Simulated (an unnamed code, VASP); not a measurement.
SiGe: VASP beside the unnamed code

File INCAR:

```
  PREC = Accurate
  ENCUT = 410
  EDIFF = 1E-6
  ISMEAR = 0
  SIGMA = 0.1
  LREAL = False
  LASPH = True
  NELM = 120
  ALGO = Normal
  ISIF = 2
  LWAVE = False
  LCHARG = False
  LDIPOL = True
  IDIPOL = 3
  DIPOL = 0.5 0.5 0.267
  GGA = PE
  IVDW = 12
  NBANDS = 46
  GGA_COMPAT = False
  NELMDL = -8
```

The input KPOINTS:

```
regular mesh
0
Gamma
  6 6 1
```

The input POSCAR:

```
SiGe
1.0
    7.8413033376     -0.0000000001      0.0000000000
   -3.9206516688      6.7907678892      0.0000000000
    0.0000000000      0.0000000000     16.0880094426
Si Ge
4 4
Direct
    0.1666666667      0.3333333333      0.2851819213
    0.1666666667      0.8333333333      0.2851819213
    0.6666666667      0.3333333333      0.2851819213
    0.6666666667      0.8333333333      0.2851819213
    0.3333333333      0.1666666667      0.2486323752
    0.3333333333      0.6666666667      0.2486323752
    0.8333333333      0.1666666667      0.2486323752
    0.8333333333      0.6666666667      0.2486323752
```

Input for the unnamed code:

```yaml
crystal:
  lattice:
    - [7.8413026059, -1.0e-10, 0.0]
    - [-3.9206513029, 6.7907672555, 0.0]
    - [0.0, 0.0, 16.0880087841]
  atoms:
    - { symbol: Si, position: [0.1666666667, 0.3333333333, 0.285181892] }
    - { symbol: Si, position: [0.1666666667, 0.8333333333, 0.285181892] }
    - { symbol: Si, position: [0.6666666667, 0.3333333333, 0.285181892] }
    - { symbol: Si, position: [0.6666666667, 0.8333333333, 0.285181892] }
    - { symbol: Ge, position: [0.3333333333, 0.1666666667, 0.2486323854] }
    - { symbol: Ge, position: [0.3333333333, 0.6666666667, 0.2486323854] }
    - { symbol: Ge, position: [0.8333333333, 0.1666666667, 0.2486323854] }
    - { symbol: Ge, position: [0.8333333333, 0.6666666667, 0.2486323854] }
basis:
  ecutwfc: 420
kpoints:
  mp_grid: { grid: [6, 6, 1] }
hamiltonian:
  xc: pbe
  pseudopotentials: { kind: paw, paw: { folder: soft_1 } }
  dispersion: d3bj
scf:
  occupations: { method: gaussian, width: 0.1 }
output:
  forces: true
  eigenvalues: true
efield:
  axis: 3
  dipole_correction: true
  ramp_width: 0.04
```

Alike in both runs: task single point; functional PBE; dispersion D3(BJ); k mesh 6 × 6 × 1; occupations gaussian, width 0.1 eV; no spin polarisation.

|  | VASP | unnamed code |
| --- | --- | --- |
| version | VASP 6.6.1 | unnamed code |
| potentials or method | VASP PAW PBE potentials, release 64 (Si, Ge_d), cutoff 410 eV | scalar-relativistic, plane waves, PAW |
| valence electrons in the cell | 72 | 72 |

VASP gave:

| Property | Result |
| --- | --- |
| gap on the k mesh at the Fermi level (eV) | 0.01 |
| least direct gap on the mesh (eV) | 0.01 |
| rms of the force components (eV/Å) | 0.005 |

Task: What did the unnamed code give for the same quantities?

Result: gap on the k mesh at the Fermi level (eV): 0.01; least direct gap on the mesh (eV): 0.01; rms of the force components (eV/Å): 0.000.

Atom by atom the forces differ by 0.005 eV/Å (rms over components).

Run times:

- unnamed code: 36 s of wall time on 1 thread of an Arm Neoverse N1, started by `dft run input.yaml --threads 1 --pin off --max-ram 3072MiB --backend cpu --events-out ev --progress --plain --runs-dir out`.

Each time is that of a single run on a host shared with other jobs, which can slow it. A time includes anything else that the run computed. The unnamed code was a development build. These times show the scale of the cost.
